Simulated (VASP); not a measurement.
# Si (P1) in VASP: single point with revPBE

Aim: the single point of Si with revPBE.

Program: VASP 6.6.1. These are calculated values, not measurements. Logs are shortened: lines on timing, memory, paths and dates and some standing lists are left out, and cuts for length are marked.

## (1) The cell of the first run

The typed cell holds 4 atoms: a = 4.315 Å, b = 4.388 Å, c = 4.335 Å, α = 91.54°, β = 60.98°, γ = 90.78°.

## (2) Single point, revPBE

File INCAR:

```
SYSTEM = Si
PREC = Accurate
ENCUT = 500
EDIFF = 1E-6
ISMEAR = -1
SIGMA = 0.0546
LREAL = .FALSE.
LASPH = .TRUE.
NELM = 120
ALGO = Normal
ISIF = 2
LWAVE = .FALSE.
LCHARG = .TRUE.
GGA = RE
LELF = .TRUE.
LVHAR = .TRUE.
NBANDS = 16
GGA_COMPAT = .FALSE.
```

File KPOINTS:

```
Automatic mesh
0
Gamma
  5 4 5
  0 0 0.5
```

File POSCAR:

```
Si
1.0
   -2.1845060000      0.0293410000      3.7209430000
   -0.0286720000     -4.3878590000     -0.0515880000
    2.2040440000      0.0579750000      3.7324710000
Si
4
Direct
    0.1411430000      0.9049040000      0.1510210000
    0.6407160000      0.5879590000      0.6385740000
    0.8533770000      0.0671170000      0.8458370000
    0.3802180000      0.3874500000      0.3329740000
```

Potentials or basis: VASP PAW PBE potentials, release 64 (Si).

The run is started by

```
> cat potpaw_PBE.64/Si/POTCAR > POTCAR
> mpirun -np 1 vasp_std > vasp.out
```

OUTCAR:

```text
SYSTEM = Si
   PREC = Accurate
   ENCUT = 500
   EDIFF = 1E-6
   ISMEAR = -1
   LREAL = .FALSE.
   LASPH = .TRUE.
   NELM = 120
   ISIF = 2
   GGA = RE

 ion  position               nearest neighbor table
   1  0.141  0.905  0.151-   3 2.34   2 2.59   2 2.60   4 2.61   3 2.72   3 2.78   4 2.79
   2  0.641  0.588  0.639-   4 2.27   1 2.59   3 2.59   1 2.60   3 2.80   4 2.82   4 2.94
   3  0.853  0.067  0.846-   1 2.34   4 2.52   2 2.59   4 2.69   1 2.72   1 2.78   2 2.80
   4  0.380  0.387  0.333-   2 2.27   3 2.52   1 2.61   3 2.69   1 2.79   2 2.82   2 2.94

  LATTYP: Found a triclinic cell.
 ALAT       =     4.3148979325
 B/A-ratio  =     1.9839351988
 C/A-ratio  =     1.0170944070
 COS(alpha) =     0.0020734777
 COS(beta)  =     0.5039485288
 COS(gamma) =     0.7427540596

  Lattice vectors:

 A1 = (   2.1845060000,  -0.0293410000,  -3.7209430000)
 A2 = (   0.0091340000,   4.3005430000,  -7.4018260000)
 A3 = (   4.3885500000,   0.0286340000,   0.0115280000)

Analysis of symmetry for initial positions (statically):
=====================================================================
 Subroutine PRICEL returns:
 Original cell was already a primitive cell.

 Routine SETGRP: Setting up the symmetry group for a
 triclinic supercell.

 Subroutine GETGRP returns: Found  1 space group operations
 (whereof  1 operations were pure point group operations)
 out of a pool of  2 trial point group operations.

The static configuration has the point symmetry C_1 .

Analysis of symmetry for dynamics (positions and initial velocities):
=====================================================================
 Subroutine PRICEL returns:
 Original cell was already a primitive cell.

 Routine SETGRP: Setting up the symmetry group for a
 triclinic supercell.

 Subroutine GETGRP returns: Found  1 space group operations
 (whereof  1 operations were pure point group operations)
 out of a pool of  2 trial point group operations.

The dynamic configuration has the point symmetry C_1 .

 Subroutine INISYM returns: Found  1 space group operations
 (whereof  1 operations are pure point group operations),
 and found     1 'primitive' translations

----------------------------------------------------------------------------------------

                                     Primitive cell

  volume of cell :      71.7493

  direct lattice vectors                    reciprocal lattice vectors
    -2.184506000  0.029341000  3.720943000    -0.228219096 -0.000093169  0.134766039
[... 93 lines left out ...]
   NSW    =      0    number of steps for IOM
   IBRION =     -1    ionic relax: 0-MD 1-quasi-New 2-CG
   NFREE  =      0    steps in history (QN), initial steepest desc. (CG)
   ISIF   =      2    stress and relaxation
   ISYM   =      2    0-nonsym 1-usesym 2-fastsym
   POTIM  = 0.5000    time-step for ionic-motion
   TEBEG  =    0.0;   TEEND  =   0.0 temperature during run
   PSTRESS=    0.0 pullay stress
   NELECT =      16.0000    total number of electrons
   NUPDOWN=      -1.0000    fix difference up-down
   EMIN   =  10.00;   EMAX   =-10.00  energy-range for DOS
   EFERMI =   0.00;   METHOD = LEGACY
   ISMEAR =    -1;   SIGMA  =   0.05  broadening in eV -4-tet -1-fermi 0-gaus
   EFERMI_NEDOS =   21; number of points for ismear=-14 and -15
   IALGO  =     38    algorithm
   IMIX   =      4    mixing-type and parameters
     AMIX     =   0.40;   BMIX     =  1.00
     AMIX_MAG =   1.60;   BMIX_MAG =  1.00
  volume/ion in A,a.u.               =      17.94       121.05
  Fermi-wavevector in a.u.,A,eV,Ry     =   0.992755  1.876036 13.409400  0.985563
  Thomas-Fermi vector in A             =   2.124589
   LORBIT       =      0    0 simple, 1 ext, 2 COOP (PROOUT), +10 PAW based schemes
   GGA     = RE    functional components
   LHFCALC =     F    Hartree Fock is set to
   AEXX    =    0.0000 exact exchange contribution
   IVDW    =     0    specifies the selected vdW correction
   LEPSILON=     F    determine dielectric tensor
   LRPA    =     F    only Hartree local field effects (RPA)
 non-spin polarized calculation
  energy-cutoff  :      500.00
  volume of cell :       71.75
 maximum number of plane-waves:      1848
   NGX = 15   NGY = 15   NGZ = 15

 number of electron      16.0000000 magnetization

 Free energy of the ion-electron system (eV)
  ---------------------------------------------------
  ext. energy  EPLUGINS =         0.00000000
  ---------------------------------------------------
  free energy    TOTEN  =       -18.47739952 eV

  energy without entropy =      -18.45616387  energy(sigma->0) =      -18.46678170

 E-fermi :   7.4030     XC(G=0): -10.1152

 val. band max:        7.3378285736   @ k =   0.0000  -0.0000   0.3000
 cond. band min:       7.4124801969   @ k =   0.2000   0.2500   0.5000
 fundamental gap:      0.0746516233
 Fermi energy:         7.4030184629

 k-point     1 :       0.0000   -0.0000    0.1000
  band No.  band energies     occupation
      1      -5.3889      2.00000
      2       0.6482      2.00000
      3       1.4767      2.00000
      4       2.3275      2.00000
      5       3.6837      2.00000
      6       4.6851      2.00000
[... 433 lines left out ...]
      3      -1.5481      2.00000
      4       3.8626      2.00000
      5       4.1833      2.00000
      6       4.4961      2.00000
[... 8 lines left out ...]
     15      14.3368      0.00000
     16      15.0218      0.00000

 [... further k-points ...]

------------------------ aborting loop because EDIFF is reached ----------------------------------------

  FORCE on cell =-STRESS in cart. coord.  units (eV):
  Direction    XX          YY          ZZ          XY          YZ          ZX
  --------------------------------------------------------------------------------------
  -------------------------------------------------------------------------------------
  Total       -2.4692030     -2.1986522      2.0554733     -0.3197745     -1.0643518      0.0265317
  in kB      -55.1378185    -49.0963612     45.8991479     -7.1406306    -23.7671967      0.5924574
  external PRESSURE =     -19.4450106 kB  Pullay stress =       0.0000000 kB

 VOLUME and BASIS-vectors are now :
 -----------------------------------------------------------------------------
  energy-cutoff  :      500.00
  volume of cell :       71.75
      direct lattice vectors                 reciprocal lattice vectors
    -2.184506000  0.029341000  3.720943000    -0.228219096 -0.000093169  0.134766039
    -0.028672000 -4.387859000 -0.051588000     0.001480254 -0.227942602  0.002666445
     2.204044000  0.057975000  3.732471000     0.227534685 -0.003057606  0.133606077

 POSITION                                       TOTAL-FORCE (eV/Angst)
 -----------------------------------------------------------------------------------
     -0.00142     -3.95769      1.04218        -0.190031      0.840402      0.742844
     -0.00906     -2.52406      4.73720         0.113979     -0.770653      1.656159
     -0.00187     -0.22042      6.32897        -0.106101     -0.851143     -0.709012
     -0.10781     -1.66962      2.63760         0.182153      0.781394     -1.689991
 -----------------------------------------------------------------------------------
    total drift:                               -0.000000      0.000018     -0.000005

  FREE ENERGIE OF THE ION-ELECTRON SYSTEM (eV)
  ---------------------------------------------------
  free  energy   TOTEN  =       -18.4773995226 eV

  energy  without entropy=      -18.4561638710  energy(sigma->0) =      -18.46678170
```

Run time: 59 s. Hardware: 1 thread of Intel Xeon 8481C, shared host; peak memory 0.18 GiB.

What came out:

```yaml
Free_energy: -18.4774 eV
Pressure: -1.9 GPa
Largest_force: 1.871 eV/Å
Band_gap_on_the_k_mesh: zero (bands 8 and 9 overlap by 1.71 eV)
```

Forces in eV/Å, atoms in the order of the input:
```
Si  -0.190  0.840  0.743
Si   0.114 -0.771  1.656
Si  -0.106 -0.851 -0.709
Si   0.182  0.781 -1.690
```

Stress tensor (GPa, compression positive):
```
-5.51 -0.71  0.06
-0.71 -4.91 -2.38
 0.06 -2.38  4.59
```

Levels at points of the mesh, in eV from the Fermi level:
```
           k point  band 4  band 5  band 6  band 7  band 8  band 9  band 10  band 11  band 12  band 13
(0.00, 0.00, 0.50)   -5.82   -3.54   -3.48   -1.35   -1.19    0.90     1.32     2.59     2.84     4.64
(0.00, 0.50, 0.50)   -7.90   -3.96   -3.67   -2.21   -1.75    4.01     4.13     4.25     4.71     5.88
```

Caveat: the stress differs along the axes, from -6 to 5 GPa; the PAW data sets were made with another functional, which shifts forces and pressure a little.

The gap in the log of VASP goes by the Fermi energy; the results here count the filled bands.